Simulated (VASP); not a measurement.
LiTe64Mo32 (a cell with a defect): single point with PBE

The system is LiTe64Mo32 (a cell with a defect).

```
Te Mo Li
1.0
    13.89216    0.00000    0.00000
    -6.94608   12.03096    0.00000
     0.00000    0.00000   13.77293
Te Mo Li
64 32 1
Direct
  0.08024 0.16540 0.61346
  0.16983 0.08607 0.11988
  0.16662 0.08348 0.38617
  0.08270 0.16651 0.88053
  0.07973 0.41669 0.61476
  0.16985 0.33519 0.11995
  0.16657 0.33447 0.38618
  0.08102 0.41596 0.88135
  0.08060 0.66552 0.61689
  0.16864 0.58480 0.11844
  0.16793 0.58491 0.38302
  0.08210 0.66629 0.88107
  0.07981 0.91362 0.61467
  0.16877 0.83528 0.11822
  0.16802 0.83444 0.38315
  0.08111 0.91554 0.88121
  0.33153 0.16438 0.61530
  0.41816 0.08539 0.11931
  0.41914 0.08317 0.38634
  0.33092 0.15758 0.87255
  0.33151 0.41774 0.61558
  0.42496 0.33832 0.13354
  0.42029 0.33584 0.38542
  0.33088 0.42354 0.87247
  0.33094 0.66736 0.61362
  0.41818 0.58422 0.11931
  0.41915 0.58734 0.38640
  0.33210 0.66785 0.88127
  0.33094 0.91399 0.61351
  0.41788 0.83465 0.11787
  0.41858 0.83496 0.38376
  0.33211 0.91468 0.88109
  0.58418 0.16676 0.61469
  0.66798 0.08530 0.11857
  0.66883 0.08446 0.38296
  0.58186 0.16513 0.88148
  0.58132 0.41587 0.61579
  0.66926 0.33525 0.11900
  0.67107 0.33418 0.38668
  0.57958 0.41492 0.88197
  0.58404 0.66770 0.61458
  0.66921 0.58531 0.11889
  0.67100 0.58813 0.38677
  0.58184 0.66707 0.88187
  0.58261 0.91646 0.61619
  0.66790 0.83395 0.11853
  0.66877 0.83556 0.38296
  0.58155 0.91596 0.88094
  0.83211 0.16629 0.61628
  0.91954 0.08551 0.11821
  0.91757 0.08447 0.38324
  0.83193 0.16591 0.88183
  0.83095 0.41612 0.61692
  0.91881 0.33527 0.11768
  0.91853 0.33459 0.38373
  0.83049 0.41528 0.88230
  0.83089 0.66520 0.61718
  0.91804 0.58467 0.11822
  0.91871 0.58498 0.38328
  0.83050 0.66560 0.88204
  0.83204 0.91639 0.61641
  0.91884 0.83486 0.11788
  0.91861 0.83526 0.38340
  0.83192 0.91651 0.88172
  0.08577 0.16858 0.25235
  0.16157 0.08018 0.74582
  0.08487 0.41762 0.25105
  0.16125 0.33169 0.74592
  0.08488 0.66828 0.25034
  0.16577 0.58253 0.74835
  0.08528 0.91883 0.25100
  0.16573 0.83355 0.74826
  0.33394 0.16437 0.25558
  0.41761 0.07919 0.74568
  0.33393 0.42110 0.25562
  0.41502 0.33251 0.74715
  0.33567 0.66858 0.25127
  0.41789 0.58910 0.74591
  0.33560 0.91850 0.25127
  0.41432 0.83234 0.74765
  0.58468 0.16896 0.25207
  0.66580 0.08322 0.74884
  0.59334 0.42240 0.25571
  0.66382 0.33218 0.74917
  0.58471 0.66708 0.25206
  0.66337 0.58187 0.74922
  0.58429 0.91780 0.25043
  0.66555 0.83256 0.74887
  0.83570 0.16889 0.25034
  0.91602 0.08331 0.74874
  0.83520 0.41751 0.25116
  0.91452 0.33283 0.74915
  0.83494 0.66872 0.25118
  0.91403 0.58200 0.74986
  0.83554 0.91831 0.25031
  0.91467 0.83232 0.74908
  0.30590 0.27791 0.98997
```

| Quantity | Value |
| --- | --- |
| Program | VASP 6.6.1 |
| Task | single point |
| Functional | PBE |
| Potentials or basis | VASP PAW PBE potentials, release 64 (Te, Mo_sv, Li_sv) |
| Cutoff | 520 eV |
| k mesh | 1 × 1 × 1, shifted |
| Occupations | fermi-dirac, width 0.01 eV |
| Spin | no spin polarisation |
| Dipole correction | no |
| Charge | 1 |
| Further INCAR settings | LREAL = Auto; ALGO = Normal; EDIFF = 1e-07; NBANDS = 472; NELECT = 834.0 |

| Item | Value |
| --- | --- |
| Largest force | 0.647 eV/Å |

Forces in eV/Å, atoms in the order of the input:
```
Te   0.014  0.002 -0.006
Te  -0.004 -0.001 -0.008
Te   0.006  0.004  0.010
Te   0.010  0.008  0.014
Te   0.014 -0.003 -0.015
Te  -0.006  0.000 -0.010
Te   0.001  0.008  0.001
Te   0.015  0.002  0.017
Te   0.014 -0.005 -0.009
Te   0.000  0.005 -0.026
Te   0.001  0.005  0.013
Te   0.010 -0.001  0.017
Te   0.006  0.011 -0.012
Te  -0.002  0.000 -0.016
Te   0.000  0.003  0.012
Te   0.010  0.015  0.021
Te   0.014  0.001 -0.025
Te   0.003  0.001 -0.020
Te  -0.008  0.006  0.010
Te   0.038  0.048  0.007
Te   0.010  0.001 -0.014
Te   0.033  0.010 -0.057
Te   0.004  0.002  0.011
Te   0.061  0.004  0.010
Te   0.008 -0.003 -0.011
Te  -0.001  0.003 -0.021
Te   0.001 -0.002  0.006
Te   0.009  0.002  0.015
Te   0.004  0.002 -0.006
Te  -0.003  0.001 -0.020
Te  -0.004  0.000  0.007
Te   0.004  0.009  0.022
Te   0.007 -0.002 -0.018
Te  -0.007  0.004 -0.017
Te  -0.006  0.005  0.009
Te   0.010  0.004  0.017
Te   0.022  0.007 -0.028
Te   0.006 -0.001 -0.017
Te  -0.007  0.005  0.011
Te   0.011  0.006  0.001
Te   0.001  0.009 -0.016
Te   0.002  0.007 -0.015
Te  -0.005 -0.002  0.008
Te   0.015  0.008  0.011
Te   0.002  0.000 -0.009
Te  -0.001  0.001 -0.021
Te  -0.002  0.003  0.014
Te   0.008  0.000  0.020
Te   0.009 -0.002 -0.007
Te  -0.006 -0.005 -0.018
Te  -0.001  0.004  0.015
Te   0.009  0.001  0.017
Te   0.018  0.004 -0.015
Te  -0.005 -0.001 -0.017
Te   0.001  0.005  0.008
Te   0.012  0.008  0.013
Te   0.008  0.011 -0.020
Te  -0.004  0.002 -0.020
Te  -0.001  0.004  0.012
Te   0.010  0.003  0.014
Te   0.005 -0.003 -0.016
Te  -0.004  0.000 -0.017
Te  -0.004  0.003  0.019
Te   0.006  0.001  0.020
Mo  -0.001 -0.009 -0.002
Mo   0.015  0.006  0.012
Mo   0.013  0.004 -0.002
Mo   0.032  0.028  0.008
Mo   0.008 -0.011  0.001
Mo  -0.013  0.011  0.004
Mo   0.002 -0.020 -0.004
Mo  -0.006  0.009  0.002
Mo   0.009  0.024 -0.014
Mo  -0.001  0.021  0.012
Mo   0.031 -0.018 -0.013
Mo   0.009  0.027 -0.021
Mo   0.002 -0.016  0.003
Mo   0.004 -0.021  0.001
Mo  -0.002 -0.005 -0.004
Mo   0.004  0.008  0.004
Mo   0.015 -0.009 -0.005
Mo  -0.006  0.009 -0.002
Mo  -0.016 -0.017 -0.018
Mo  -0.006  0.004 -0.008
Mo   0.005 -0.003 -0.003
Mo   0.018  0.016 -0.006
Mo   0.013  0.001 -0.001
Mo   0.005  0.021  0.003
Mo   0.004 -0.013  0.000
Mo  -0.005 -0.002  0.006
Mo   0.000 -0.001  0.000
Mo   0.011  0.002  0.000
Mo   0.014  0.008 -0.007
Mo   0.000  0.023 -0.003
Mo   0.013 -0.009 -0.002
Mo   0.000  0.008  0.006
Li  -0.539 -0.301  0.194
```

Levels at points of the mesh, in eV from the Fermi level:
```csv
k point,band 413,band 414,band 415,band 416,band 417,band 418,band 419,band 420,band 421,band 422
"(0.25, 0.25, 0.25)",-0.60,-0.59,-0.55,-0.49,-0.40,0.37,0.56,0.58,0.60,0.61
```

Wall time 15 min on 1 × NVIDIA H100 80GB with 1 thread of AMD EPYC 7R13 Processor (Zen 3), on a shared host, peak memory 5.1 GiB.

Caveat: the cell carries a net charge on a neutralising background, which shifts energy and pressure; the cell is charged against a uniform background, so pressure and absolute levels hang on convention; spin-orbit coupling is left out, which moves the levels of the heavy elements.
